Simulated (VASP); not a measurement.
NbAs, 4 atoms in the cell. Symmetry: I4_1md, No. 109, tetragonal system. Conventional cell: a = 3.452 Å, b = 3.452 Å, c = 11.680 Å, α = 90.00°, β = 90.00°, γ = 90.00°. Nb (site symmetry 2mm) has 6 As at 2.60 to 2.63 Å and 8 Nb at 3.39 to 3.45 Å within 3.5 Å. As (site symmetry 2mm) has 6 Nb at 2.60 to 2.63 Å and 8 As at 3.39 to 3.45 Å within 3.5 Å. 

| Item | Value |
| --- | --- |
| Program | VASP 6.6.1 |
| Task | single point |
| Functional | LDA |
| Potentials or basis | VASP PAW LDA potentials, release 64 (Nb_sv, As) |
| Cutoff | 520 eV |
| k mesh | 11 × 11 × 11 |
| Occupations | fermi-dirac, width 0.05 eV |
| Spin | no spin polarisation |
| Dipole correction | no |
| k mesh for the DOS | 17 × 17 × 17 |
| Occupations for the DOS | tetrahedron |
| Further INCAR settings | ALGO = Fast; EDIFF = 1e-06; NBANDS = 26 |

Potentials or basis: VASP PAW LDA potentials, release 64 (Nb_sv, As).

Run with:

```sh
$ cat potpaw_LDA.64/Nb_sv/POTCAR potpaw_LDA.64/As/POTCAR > POTCAR
$ cp INCAR.step1 INCAR
$ cp KPOINTS.step1 KPOINTS
$ mpirun -np 1 vasp_std > vasp.out
$ cp INCAR.step2 INCAR
$ cp KPOINTS.step2 KPOINTS
$ mpirun -np 1 vasp_std > vasp.out
```

Hardware: 1 thread of Oxide Virtual Turin-like Processor, on a shared host.

Question: How long does it take, and how much memory?

Answer: Wall time 46 min on 1 thread of Oxide Virtual Turin-like Processor, with other jobs on the host, peak memory 0.69 GiB. Counts: k points 405.
